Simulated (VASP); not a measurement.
Write the native input for VASP 6.6.1 that does the following.

- Task: single point
- Functional: PBEsol
- Potentials or basis: VASP PAW PBE potentials, release 64 (Ga_d, N, In_d)
- Cutoff: 520 eV
- k mesh: 6 × 6 × 1
- Occupations: fermi-dirac, width 0.05 eV
- Spin: no spin polarisation
- Dipole correction: no
- Further INCAR settings: ALGO = Normal; EDIFF = 1e-06; NBANDS = 66

The structure of InGa5N6 (an interface model) lies in POSCAR:

```
InGa5N6
1.0
    3.5369290000      0.0000000000      0.0000000000
   -1.7684640000      3.0630700000      0.0000000000
    0.0000000000      0.0000000000     14.7633870000
Ga N In
5 6 1
Direct
    0.6666670000      0.3333330000      0.1608670000
    0.6666670000      0.3333330000      0.4827990000
    0.6666670000      0.3333330000      0.8047320000
    0.3333330000      0.6666670000      0.3218330000
    0.3333330000      0.6666670000      0.6437660000
    0.3333330000      0.6666670000      0.1211460000
    0.3333330000      0.6666670000      0.4430790000
    0.3333330000      0.6666670000      0.7650120000
    0.6666670000      0.3333330000      0.2821130000
    0.6666670000      0.3333330000      0.6040450000
    0.6666670000      0.3333330000      0.9259780000
    0.3333330000      0.6666670000      0.9741380000
```

The input as run:

INCAR

```
SYSTEM = InGa5N6
ALGO = Normal ; EDIFF = 1E-6
ENCUT = 520 ; GGA = PS
GGA_COMPAT = .FALSE. ; ISIF = 2
ISMEAR = -1 ; LASPH = .TRUE.
LCHARG = .FALSE. ; LREAL = .FALSE.
LWAVE = .FALSE. ; NBANDS = 66
NELM = 120 ; PREC = Accurate
SIGMA = 0.05
```

KPOINTS

```
k-points
0
G
  6 6 1
  0 0 0
```

Potentials or basis: VASP PAW PBE potentials, release 64 (Ga_d, N, In_d).

The run is started by

```sh
$ cat potpaw_PBE.64/Ga_d/POTCAR potpaw_PBE.64/N/POTCAR potpaw_PBE.64/In_d/POTCAR > POTCAR
$ mpirun -np 1 vasp_std > vasp.out
```

It gave:

| Property | Result |
| --- | --- |
| Pressure | -7.8 GPa |
| Largest force | 2.694 eV/Å |
| Band gap on the k mesh | 0.73 eV |

Caveat: the k points lie up to 0.43 Å⁻¹ apart; semilocal functionals underestimate gaps, and a narrow one can read as zero; the PAW data sets were made with another functional, which shifts forces and pressure a little; spin-orbit coupling is left out, which moves the levels of the heavy elements.

It took 2.2 min on 1 thread of Intel Xeon 8481C, with other jobs on the host, peak memory 0.31 GiB.
